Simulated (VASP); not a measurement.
# Zn in VASP: further runs

The runs below take Zn through single point, with PBEsol.

Program: VASP 6.6.1. These are calculated values, not measurements. Logs are shortened: lines on timing, memory, paths and dates and some standing lists are left out, and cuts for length are marked.

## 1. The cell of the first run

The structure is cubic, space group Fm-3m (No. 225). The conventional cell has a = 3.839 Å, b = 3.839 Å, c = 3.839 Å, α = 90.00°, β = 90.00°, γ = 90.00°. Within 3.6 Å of Zn (site symmetry m-3m) lie 12 Zn at 2.71 Å.

This isn't the form of Zn at room conditions, which is hcp.

## 2. Single point, PBEsol

File INCAR:

```
SYSTEM = Zn
ALGO = Normal
EDIFF = 1E-6
ENCUT = 520
GGA = PS
ISIF = 2
ISMEAR = 0
LASPH = .TRUE.
LCHARG = .TRUE.
LELF = .TRUE.
LREAL = .FALSE.
LVHAR = .TRUE.
LWAVE = .FALSE.
NBANDS = 12
NELM = 80
PREC = Accurate
SIGMA = 0.1
```

File KPOINTS:

```
k-points
0
G
  24 24 24
  0 0 0
```

File POSCAR:

```
Zn
1.0
    0.0000000000      1.9193594752      1.9193594752
    1.9193594752      0.0000000000      1.9193594752
    1.9193594752      1.9193594752      0.0000000000
Zn
1
Direct
    0.0000000000      0.0000000000      0.0000000000
```

Potentials or basis: VASP PAW PBE potentials, release 64 (Zn).

Started as:

```sh
$ cat potpaw_PBE.64/Zn/POTCAR > POTCAR
$ mpirun -np 1 vasp_std > vasp.out
```

OUTCAR:

```text
SYSTEM = Zn
   EDIFF = 1E-6
   ENCUT = 520
   GGA = PS
   ISIF = 2
   ISMEAR = 0
   LASPH = .TRUE.
   LREAL = .FALSE.
   NELM = 80
   PREC = Accurate

 ion  position               nearest neighbor table
   1  0.000  0.000  0.000-

  LATTYP: Found a face centered cubic cell.
 ALAT       =     3.8387189504

  Lattice vectors:

 A1 = (   0.0000000000,   1.9193594752,   1.9193594752)
 A2 = (   1.9193594752,   0.0000000000,   1.9193594752)
 A3 = (   1.9193594752,   1.9193594752,   0.0000000000)

Analysis of symmetry for initial positions (statically):
=====================================================================
 Subroutine PRICEL returns:
 Original cell was already a primitive cell.

 Routine SETGRP: Setting up the symmetry group for a
 face centered cubic supercell.

 Subroutine GETGRP returns: Found 48 space group operations
 (whereof 48 operations were pure point group operations)
 out of a pool of 48 trial point group operations.

The static configuration has the point symmetry O_h .

Analysis of symmetry for dynamics (positions and initial velocities):
=====================================================================
 Subroutine PRICEL returns:
 Original cell was already a primitive cell.

 Routine SETGRP: Setting up the symmetry group for a
 face centered cubic supercell.

 Subroutine GETGRP returns: Found 48 space group operations
 (whereof 48 operations were pure point group operations)
 out of a pool of 48 trial point group operations.

The dynamic configuration has the point symmetry O_h .

 Subroutine INISYM returns: Found 48 space group operations
 (whereof 48 operations are pure point group operations),
 and found     1 'primitive' translations

----------------------------------------------------------------------------------------

                                     Primitive cell

  volume of cell :      14.1416

  direct lattice vectors                    reciprocal lattice vectors
     0.000000000  1.919359475  1.919359475    -0.260503572  0.260503572  0.260503572
     1.919359475  0.000000000  1.919359475     0.260503572 -0.260503572  0.260503572
     1.919359475  1.919359475  0.000000000     0.260503572  0.260503572 -0.260503572

  length of vectors
     2.714384201  2.714384201  2.714384201     0.451205423  0.451205423  0.451205423

  position of ions in fractional coordinates (direct lattice)
     0.000000000  0.000000000  0.000000000

  ion indices of the primitive-cell ions
   primitive index   ion index
                 1           1

----------------------------------------------------------------------------------------

 KPOINTS: k-points

Automatic generation of k-mesh.
 Grid dimensions read from file:
 generate k-points for:   24   24   24

 Generating k-lattice:

  Cartesian coordinates                     Fractional coordinates (reciprocal lattice)
    -0.010854316  0.010854316  0.010854316     0.041666667  0.000000000  0.000000000
     0.010854316 -0.010854316  0.010854316     0.000000000  0.041666667  0.000000000
     0.010854316  0.010854316 -0.010854316     0.000000000  0.000000000  0.041666667

  Length of vectors
     0.018800226  0.018800226  0.018800226

  Shift w.r.t. Gamma in fractional coordinates (k-lattice)
     0.000000000  0.000000000  0.000000000

 Subroutine IBZKPT returns following result:
 ===========================================

 Found    413 irreducible k-points:

 Following reciprocal coordinates:
            Coordinates               Weight
  0.000000  0.000000  0.000000      1.000000
  0.041667  0.000000  0.000000      8.000000
  0.083333  0.000000  0.000000      8.000000
  0.125000  0.000000  0.000000      8.000000
  0.166667  0.000000  0.000000      8.000000
  0.208333  0.000000  0.000000      8.000000
[... 16 lines left out ...]
  0.416667  0.041667  0.000000     24.000000
  0.458333  0.041667  0.000000     24.000000
 [... further k-points ...]
   k-points           NKPTS =    413   k-points in BZ     NKDIM =    413   number of bands    NBANDS=     12
   number of dos      NEDOS =    301   number of ions     NIONS =      1
   total plane-waves  NPLWV =   8000
   dimension x,y,z NGX =    20 NGY =   20 NGZ =   20
   dimension x,y,z NGXF=    40 NGYF=   40 NGZF=   40
   ions per type =               1
   NGX,Y,Z   is equivalent  to a cutoff of  12.25, 12.25, 12.25 a.u.
   NGXF,Y,Z  is equivalent  to a cutoff of  24.50, 24.50, 24.50 a.u.
 SYSTEM =  Zn
   PREC   = accura    normal or accurate (medium, high low for compatibility)
   ISTART =      0    job   : 0-new  1-cont  2-samecut
   ICHARG =      2    charge: 1-file 2-atom 10-const
   ISPIN  =      1    spin polarized calculation?
   LNONCOLLINEAR =      F non collinear calculations
   LSORBIT =      F    spin-orbit coupling
   LASPH  =      T    aspherical Exc in radial PAW
   ENCUT  =  520.0 eV  38.22 Ry    6.18 a.u.   5.05  5.05  5.05*2*pi/ulx,y,z
   NELM   =     80;   NELMIN=  2; NELMDL= -5     # of ELM steps
   EDIFF  = 0.1E-05   stopping-criterion for ELM
   LREAL  =      F    real-space projection
[... 7 lines left out ...]
   TEBEG  =    0.0;   TEEND  =   0.0 temperature during run
   PSTRESS=    0.0 pullay stress
   NELECT =      12.0000    total number of electrons
   NUPDOWN=      -1.0000    fix difference up-down
   EMIN   =  10.00;   EMAX   =-10.00  energy-range for DOS
   EFERMI =   0.00;   METHOD = LEGACY
   ISMEAR =     0;   SIGMA  =   0.10  broadening in eV -4-tet -1-fermi 0-gaus
   EFERMI_NEDOS =   21; number of points for ismear=-14 and -15
   IALGO  =     38    algorithm
   IMIX   =      4    mixing-type and parameters
     AMIX     =   0.40;   BMIX     =  1.00
     AMIX_MAG =   1.60;   BMIX_MAG =  1.00
  volume/ion in A,a.u.               =      14.14        95.43
  Fermi-wavevector in a.u.,A,eV,Ry     =   1.549895  2.928877 32.683566  2.402174
  Thomas-Fermi vector in A             =   2.654636
   LORBIT       =      0    0 simple, 1 ext, 2 COOP (PROOUT), +10 PAW based schemes
   GGA     = PS    functional components
   LHFCALC =     F    Hartree Fock is set to
   AEXX    =    0.0000 exact exchange contribution
   IVDW    =     0    specifies the selected vdW correction
   LEPSILON=     F    determine dielectric tensor
   LRPA    =     F    only Hartree local field effects (RPA)
 non-spin polarized calculation
 Gauss-broadening in eV      SIGMA  =   0.10
  energy-cutoff  :      520.00
  volume of cell :       14.14
 maximum number of plane-waves:       392
   NGX =  9   NGY =  9   NGZ =  9

 number of electron      12.0000011 magnetization

 Free energy of the ion-electron system (eV)
  ---------------------------------------------------
  ext. energy  EPLUGINS =         0.00000000
  ---------------------------------------------------
  free energy    TOTEN  =        -1.56106531 eV

  energy without entropy =       -1.55962990  energy(sigma->0) =       -1.56034761

 E-fermi :   3.3921     XC(G=0): -12.0993

 val. band max:        3.3904494370   @ k =  -0.3750   0.3750   0.0833
 cond. band min:       3.4622922385   @ k =  -0.4583   0.2083   0.0000
 fundamental gap:      0.0718428015
 Fermi energy:         3.3920519212

 k-point     1 :       0.0000    0.0000    0.0000
  band No.  band energies     occupation
      1      -7.5218      2.00000
      2      -4.3585      2.00000
      3      -4.3585      2.00000
      4      -4.3585      2.00000
      5      -3.9211      2.00000
      6      -3.9211      2.00000
      7      22.6625      0.00000
      8      22.6626      0.00000
      9      22.6626      0.00000
     10      22.8757      0.00000
     11      25.3519      0.00000
     12      25.3519      0.00000

 k-point     2 :       0.0417    0.0000    0.0000
  band No.  band energies     occupation
      1      -7.4666      2.00000
      2      -4.3639      2.00000
      3      -4.3515      2.00000
      4      -4.3515      2.00000
      5      -3.9232      2.00000
      6      -3.9232      2.00000
      7      21.4056      0.00000
      8      22.4520      0.00000
      9      22.4520      0.00000
     10      22.8026      0.00000
     11      25.6566      0.00000
     12      25.6566      0.00000

 k-point     3 :       0.0833    0.0000    0.0000
  band No.  band energies     occupation
      1      -7.3022      2.00000
      2      -4.3783      2.00000
      3      -4.3321      2.00000
      4      -4.3321      2.00000
      5      -3.9284      2.00000
      6      -3.9284      2.00000
      7      19.3193      0.00000
      8      21.9938      0.00000
      9      21.9938      0.00000
     10      22.7469      0.00000
     11      26.3976      0.00000
     12      26.3976      0.00000

 k-point     4 :       0.1250    0.0000    0.0000
  band No.  band energies     occupation
      1      -7.0330      2.00000
      2      -4.3959      2.00000
      3      -4.3052      2.00000
      4      -4.3052      2.00000
      5      -3.9324      2.00000
      6      -3.9324      2.00000
      7      17.1781      0.00000
      8      21.4880      0.00000
      9      21.4880      0.00000
     10      22.6578      0.00000
     11      27.3713      0.00000
     12      27.3713      0.00000

 k-point     5 :       0.1667    0.0000    0.0000
  band No.  band energies     occupation
      1      -6.6693      2.00000
      2      -4.4040      2.00000
      3      -4.2795      2.00000
      4      -4.2795      2.00000
      5      -3.9275      2.00000
      6      -3.9275      2.00000
      7      15.0777      0.00000
      8      21.0144      0.00000
      9      21.0145      0.00000
     10      22.5328      0.00000
     11      27.9955      0.00000
     12      28.3026      0.00000

 k-point     6 :       0.2083    0.0000    0.0000
  band No.  band energies     occupation
      1      -6.2357      2.00000
      2      -4.3753      2.00000
      3      -4.2653      2.00000
      4      -4.2653      2.00000
      5      -3.9053      2.00000
      6      -3.9053      2.00000
      7      13.0452      0.00000
      8      20.6009      0.00000
      9      20.6009      0.00000
     10      22.3740      0.00000
     11      27.2572      0.00000
     12      27.2572      0.00000

 k-point     7 :       0.2500    0.0000    0.0000
  band No.  band energies     occupation
      1      -5.7933      2.00000
      2      -4.2678      2.00000
      3      -4.2678      2.00000
      4      -4.2463      2.00000
      5      -3.8626      2.00000
      6      -3.8626      2.00000
      7      11.0926      0.00000
      8      20.2566      0.00000
      9      20.2566      0.00000
     10      22.1883      0.00000
     11      26.2384      0.00000
     12      26.2384      0.00000

 k-point     8 :       0.2917    0.0000    0.0000
  band No.  band energies     occupation
      1      -5.4578      2.00000
      2      -4.2837      2.00000
      3      -4.2837      2.00000
      4      -3.8993      2.00000
      5      -3.8053      2.00000
      6      -3.8053      2.00000
      7       9.2278      0.00000
      8      19.9835      0.00000
      9      19.9835      0.00000
     10      21.9880      0.00000
     11      25.3411      0.00000
     12      25.3411      0.00000
[... 166 lines left out ...]
 k-point    20 :       0.2917    0.0417    0.0000
  band No.  band energies     occupation
      1      -5.5146      2.00000
      2      -4.2868      2.00000
      3      -4.2647      2.00000
      4      -4.1287      2.00000
      5      -3.7870      2.00000
      6      -3.7675      2.00000
      7       9.8826      0.00000
      8      18.9937      0.00000
      9      20.3141      0.00000
     10      22.2437      0.00000
     11      24.8033      0.00000
     12      26.7135      0.00000

 k-point    21 :       0.3333    0.0417    0.0000
  band No.  band energies     occupation
      1      -5.3036      2.00000
      2      -4.3061      2.00000
      3      -4.2846      2.00000
      4      -3.9040      2.00000
      5      -3.7293      2.00000
      6      -3.3837      2.00000
      7       8.0806      0.00000
      8      18.8222      0.00000
      9      20.0871      0.00000
     10      21.6488      0.00000
     11      24.5027      0.00000
     12      25.8532      0.00000

 k-point    22 :       0.3750    0.0417    0.0000
  band No.  band energies     occupation
      1      -5.2260      2.00000
      2      -4.3306      2.00000
      3      -4.3074      2.00000
      4      -3.7905      2.00000
      5      -3.6752      2.00000
      6      -2.6415      2.00000
      7       6.3785      0.00000
      8      18.7465      0.00000
      9      19.8555      0.00000
     10      21.1413      0.00000
     11      24.2924      0.00000
     12      25.1085      0.00000

 k-point    23 :       0.4167    0.0417    0.0000
  band No.  band energies     occupation
      1      -5.2061      2.00000
      2      -4.3519      2.00000
      3      -4.3284      2.00000
      4      -3.7170      2.00000
      5      -3.6321      2.00000
      6      -1.7084      2.00000
      7       4.7902      0.00000
      8      18.7661      0.00000
      9      19.5692      0.00000
     10      20.8181      0.00000
     11      24.1593      0.00000
     12      24.4838      0.00000

 k-point    24 :       0.4583    0.0417    0.0000
  band No.  band energies     occupation
      1      -5.2051      2.00000
      2      -4.3665      2.00000
      3      -4.3441      2.00000
      4      -3.6662      2.00000
      5      -3.6053      2.00000
      6      -0.6838      2.00000
      7       3.3554      1.39592
      8      18.8789      0.00000
      9      19.2276      0.00000
     10      20.7041      0.00000
     11      23.9845      0.00000
     12      24.1041      0.00000

 [... further k-points ...]

------------------------ aborting loop because EDIFF is reached ----------------------------------------

  FORCE on cell =-STRESS in cart. coord.  units (eV):
  Direction    XX          YY          ZZ          XY          YZ          ZX
  --------------------------------------------------------------------------------------
  -------------------------------------------------------------------------------------
  Total        0.0407643      0.0407643      0.0407643     -0.0000000     -0.0000000      0.0000000
  in kB        4.6184048      4.6184048      4.6184048     -0.0000000     -0.0000000      0.0000000
  external PRESSURE =       4.6184048 kB  Pullay stress =       0.0000000 kB

 VOLUME and BASIS-vectors are now :
 -----------------------------------------------------------------------------
  energy-cutoff  :      520.00
  volume of cell :       14.14
      direct lattice vectors                 reciprocal lattice vectors
     0.000000000  1.919359475  1.919359475    -0.260503572  0.260503572  0.260503572
     1.919359475  0.000000000  1.919359475     0.260503572 -0.260503572  0.260503572
     1.919359475  1.919359475  0.000000000     0.260503572  0.260503572 -0.260503572

 POSITION                                       TOTAL-FORCE (eV/Angst)
 -----------------------------------------------------------------------------------
      0.00000      0.00000      0.00000        -0.000000     -0.000000      0.000000
 -----------------------------------------------------------------------------------
    total drift:                                0.000000      0.000000      0.000000

  FREE ENERGIE OF THE ION-ELECTRON SYSTEM (eV)
  ---------------------------------------------------
  free  energy   TOTEN  =        -1.5610653130 eV

  energy  without entropy=       -1.5596298971  energy(sigma->0) =       -1.56034761
```

It took 39 s on 1 thread of Intel Xeon Platinum 8259CL at 2.50GHz (Skylake/Cascade Lake), shared host; peak memory 0.18 GiB.

Results:

```yaml
Free_energy: -1.5611 eV
Pressure: 0.5 GPa
Band_gap_on_the_k_mesh: zero (bands 6 and 7 overlap by 3.55 eV)
```

Levels at points of the mesh, in eV from the Fermi level:
```tsv
k point	band 2	band 3	band 4	band 5	band 6	band 7	band 8	band 9	band 10	band 11
(0.00, 0.00, 0.00)	-7.75	-7.75	-7.75	-7.31	-7.31	19.27	19.27	19.27	19.48	21.96
(0.50, 0.00, 0.00)	-7.76	-7.76	-6.99	-6.99	-3.19	-1.23	16.09	16.09	17.96	19.73
(0.50, 0.50, 0.00)	-8.46	-7.01	-6.91	-6.91	-1.16	2.02	8.80	8.80	12.59	14.05
```

Caveat: the PAW data sets were made with another functional, which shifts forces and pressure a little.

## 3. Single point, PBEsol

File INCAR:

```
PREC = Accurate ; ENCUT = 520
EDIFF = 1E-6 ; ISMEAR = 0
SIGMA = 0.1 ; LREAL = False
LASPH = True ; NELM = 100
ALGO = Normal ; ISIF = 2
LWAVE = False ; LCHARG = True
GGA = PS ; LELF = True
LVHAR = True ; NBANDS = 12
```

File KPOINTS:

```
regular mesh
0
Gamma
  24 24 24
```

File POSCAR:

```
Zn
1.0
    0.0000000000      1.9193687259      1.9193687259
    1.9193687259      0.0000000000      1.9193687259
    1.9193687259      1.9193687259      0.0000000000
Zn
1
Direct
    0.0000000000      0.0000000000      0.0000000000
```

Potentials or basis: VASP PAW PBE potentials, release 64 (Zn).

Started as:

```sh
$ cat potpaw_PBE.64/Zn/POTCAR > POTCAR
$ mpirun -np 1 vasp_std > vasp.out
```

It took 40 s on 1 thread of Intel Xeon Platinum 8259CL at 2.50GHz (Skylake/Cascade Lake), shared host; peak memory 0.18 GiB.

The run converged. Its results:

* Free energy: -1.5611 eV
* Pressure: 0.5 GPa
* Band gap on the k mesh: zero (bands 6 and 7 overlap by 3.55 eV)

Levels at points of the mesh, in eV from the Fermi level:
```tsv
k point	band 3	band 4	band 5	band 6	band 7	band 8	band 9	band 10
(0.00, 0.00, 0.00)	-7.75	-7.75	-7.31	-7.31	19.27	19.27	19.27	19.48
(0.50, 0.00, 0.00)	-7.76	-6.99	-6.99	-3.19	-1.23	16.09	16.09	17.96
(0.50, 0.50, 0.00)	-7.01	-6.91	-6.91	-1.16	2.02	8.80	8.80	12.59
```

Caveat: the PAW data sets were made with another functional, which shifts forces and pressure a little.

## 4. Single point, PBEsol

File INCAR:

```
PREC = Accurate
ENCUT = 520
EDIFF = 1E-6
ISMEAR = 0
SIGMA = 0.1
LREAL = False
LASPH = True
NELM = 60
ALGO = Fast
ISIF = 2
LWAVE = False
LCHARG = True
GGA = PS
LELF = True
LVHAR = True
NBANDS = 12
```

File KPOINTS:

```
Automatic mesh
0
Gamma
  24 24 24
```

File POSCAR:

```
Zn
1.0
    1.3648403834      0.7879909628      2.1915351887
   -1.3648403834      0.7879909628      2.1915351887
    0.0000000000     -1.5759819255      2.1915351887
Zn
1
Direct
    0.0000000000      0.0000000000      0.0000000000
```

Started as:

```sh
$ cat potpaw_PBE.64/Zn/POTCAR > POTCAR
$ mpirun -np 1 vasp_std > vasp.out
```

Run time: 2.1 min. Hardware: 1 thread of Intel Xeon Platinum 8259CL at 2.50GHz (Skylake/Cascade Lake), shared host; peak memory 0.31 GiB.

It converged, with:

- Free energy: -1.5611 eV
- Pressure: 0.5 GPa
- Band gap on the k mesh: zero (bands 6 and 7 overlap by 3.58 eV)

Levels at points of the mesh, in eV from the Fermi level:
| k point | band 4 | band 5 | band 6 | band 7 | band 8 | band 9 |
| --- | --- | --- | --- | --- | --- | --- |
| (0.00, 0.00, 0.00) | -7.73 | -7.32 | -7.32 | 19.02 | 19.02 | 19.20 |
| (0.50, 0.00, 0.00) | -7.02 | -6.99 | -3.24 | -1.32 | 16.07 | 16.29 |
| (0.50, 0.50, 0.00) | -6.92 | -6.92 | -1.17 | 2.01 | 8.55 | 9.03 |
| (0.50, 0.50, 0.50) | -6.99 | -6.99 | -3.08 | -1.00 | 15.76 | 15.76 |

Caveat: the PAW data sets were made with another functional, which shifts forces and pressure a little.
